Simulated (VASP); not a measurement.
Wanted: the native input for a VASP 6.6.1 run.

| Quantity | Value |
| --- | --- |
| Task | single point |
| Functional | PBE |
| Potentials or basis | VASP PAW PBE potentials, release 64 (Mn_pv, O) |
| Cutoff | 600 eV |
| k mesh | 4 × 4 × 6 |
| Occupations | gaussian, width 0.05 eV |
| Spin | collinear spin, ferromagnetic start |
| Starting moments | [2.91, 2.91, 0.0, 0.0, 0.0, 0.0] μB |
| Hubbard terms | Mn d U = 3.9 eV |
| Dipole correction | no |
| Further INCAR settings | ALGO = Normal; EDIFF = 1e-06; NBANDS = 38 |

The structure of MnO2 lies in POSCAR:

```
MnO2
1.0
    4.3742894772      0.0000000000      0.0000000000
    0.0000000000      4.3742894772      0.0000000000
    0.0000000000      0.0000000000      2.8995670392
Mn O
2 4
Direct
    0.0000000000      0.0000000000      0.0000000000
    0.5000000000      0.5000000000      0.5000000000
    0.3053076587      0.3053076587      0.0000000000
    0.1946923413      0.8053076587      0.5000000000
    0.6946923413      0.6946923413      0.0000000000
    0.8053076587      0.1946923413      0.5000000000
```

One way to write it, as run:

INCAR

```
PREC     = Accurate       # precision mode
ENCUT    = 600            # plane-wave cutoff, eV
EDIFF    = 1E-6           # SCF threshold, eV
ISMEAR   = 0              # smearing method
SIGMA    = 0.05           # smearing width, eV
LREAL    = F              # projectors in reciprocal space
LASPH    = T              # aspherical terms in the spheres
NELM     = 200            # most SCF steps
ALGO     = Normal         # electronic algorithm
ISIF     = 2              # what is computed and relaxed
LWAVE    = F              # write WAVECAR
LCHARG   = F              # write CHGCAR
ISPIN    = 2              # spin polarisation
MAGMOM   = 2.91 2.91 0 0 0 0 # initial moments
LORBIT   = 11             # projections on sites
LMAXMIX  = 4              # l up to which the mixer works
LDAU     = T              # DFT+U
LDAUTYPE = 2            
LDAUL    = 2 -1           # shell
LDAUU    = 3.9 0          # U, eV
LDAUJ    = 0 0          
LDAUPRINT= 1            
GGA      = PE             # functional
NBANDS   = 38             # bands
GGA_COMPAT= F
```

KPOINTS

```
Automatic mesh
0
Gamma
  4 4 6
```

Potentials or basis: VASP PAW PBE potentials, release 64 (Mn_pv, O).

Run with:

```bash
$ cat potpaw_PBE.64/Mn_pv/POTCAR potpaw_PBE.64/O/POTCAR > POTCAR
$ mpirun -np 1 vasp_std > vasp.out
```

Results of the run:

| Property | Result |
| --- | --- |
| Pressure | 11.6 GPa |
| Largest force | 0.035 eV/Å |
| Band gap on the k mesh | zero (filled and empty bands overlap) |
| Net moment | 6.02 μB per cell |
| Site moments | Mn +3.02; O -0.04 μB |
| Valence electrons inside the program's atomic spheres | Mn 11.67; O 5.05 |

Caveat: the k points lie up to 0.36 Å⁻¹ apart; the run started ferromagnetic, and an antiferromagnetic order may lie lower in energy.

It took 120 s on 1 thread of Oxide Virtual Turin-like Processor, on a shared host, peak memory 0.21 GiB.
